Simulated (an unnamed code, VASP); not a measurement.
## One calculation of LuHf2O2, two programs

INCAR

```
SYSTEM = LuHf2O2
PREC = Accurate ; ENCUT = 600
EDIFF = 1E-6 ; ISMEAR = 0
SIGMA = 0.1 ; LREAL = .False.
LASPH = .True. ; NELM = 120
ALGO = Normal ; ISIF = 2
LWAVE = .False. ; LCHARG = .True.
GGA = PE ; LELF = .True.
LVHAR = .True. ; NBANDS = 36
GGA_COMPAT = .False.
```

File KPOINTS:

```
regular mesh
0
Gamma
  12 12 6
  0 0 0
```

Contents of POSCAR:

```
LuHf2O2
1.0
    3.4269894709      0.0000000000      0.0000000000
    0.0000000000      3.4269894709      0.0000000000
    0.0000000000      0.0000000000      7.8768623797
Lu Hf O
1 2 2
Direct
    0.0000000000      0.0000000000      0.0000000000
    0.5000000000      0.5000000000      0.6692835397
    0.5000000000      0.5000000000      0.3307164603
    0.5000000000      0.0000000000      0.5000000000
    0.0000000000      0.5000000000      0.5000000000
```

Input for the unnamed code:

```yaml
crystal:
  lattice:
    - [3.4269894709, 0.0, 0.0]
    - [0.0, 3.4269894709, 0.0]
    - [0.0, 0.0, 7.8768623797]
  atoms:
    - { symbol: Lu, position: [0.0, 0.0, 0.0] }
    - { symbol: Hf, position: [0.5, 0.5, 0.6692835397] }
    - { symbol: Hf, position: [0.5, 0.5, 0.3307164603] }
    - { symbol: O, position: [0.5, 0.0, 0.5] }
    - { symbol: O, position: [0.0, 0.5, 0.5] }
basis:
  ecutwfc: "51.4 Ry"
kpoints:
  mp_grid: { grid: [12, 12, 6] }
hamiltonian:
  xc: pbe
scf:
  occupations: { method: gaussian, width: 0.1 }
  mixing: { preconditioner: none }
output:
  forces: true
  eigenvalues: true
  stress: true
```

Alike in both runs: task single point; functional PBE; k mesh 12 × 12 × 6; occupations gaussian, width 0.1 eV; no spin polarisation.

|  | VASP | unnamed code |
| --- | --- | --- |
| version | VASP 6.6.1 | unnamed code |
| potentials or method | VASP PAW PBE potentials, release 64 (Lu, Hf_pv, O) | scalar-relativistic, plane waves, PAW |
| plane-wave cutoff (eV) | 600 | 699 |
| valence electrons in the cell | 57 | 89 |

The unnamed code gave:

- gap on the k mesh at the Fermi level (eV): none
- pressure (GPa): 0.0
- traceless stress, the component that is largest in VASP (GPa): 0.01
- rms of the force components (eV/Å): 0.000

Problem. Which values does VASP return?

Solution. gap on the k mesh at the Fermi level (eV): none; pressure (GPa): -1.3; traceless stress, the component that is largest in VASP (GPa): -0.46; rms of the force components (eV/Å): 0.127.

Atom by atom the forces differ by 0.127 eV/Å (rms over components). A gap of «none» marks a metal or a gap that the smearing closes. One of these differences is far larger than is usual between the two programs; its cause wasn't traced. VASP's potentials hold 57 valence electrons a cell and the unnamed code's 89, so a difference there can come from the potentials and not from the codes.

Spin-orbit coupling is off throughout.

Cost of the runs:

|  | unnamed code | VASP |
| --- | --- | --- |
| wall time | 98 s | not given |
| run on | 1 thread | 1 core |
| processor | Intel Xeon Platinum 8259CL (Skylake/Cascade Lake) | virtual AMD Turin |
| launch command | `dft run input.yaml --threads 1 --pin off --max-ram 2560MiB --backend cpu --events-out ev --progress --plain --runs-dir out` | `mpirun -np 1 vasp_std > vasp.out` |

Each run was timed once on a host shared with other jobs, which can slow it. A time includes anything else that the run computed. The unnamed code was a development build. These times show the scale of the cost.
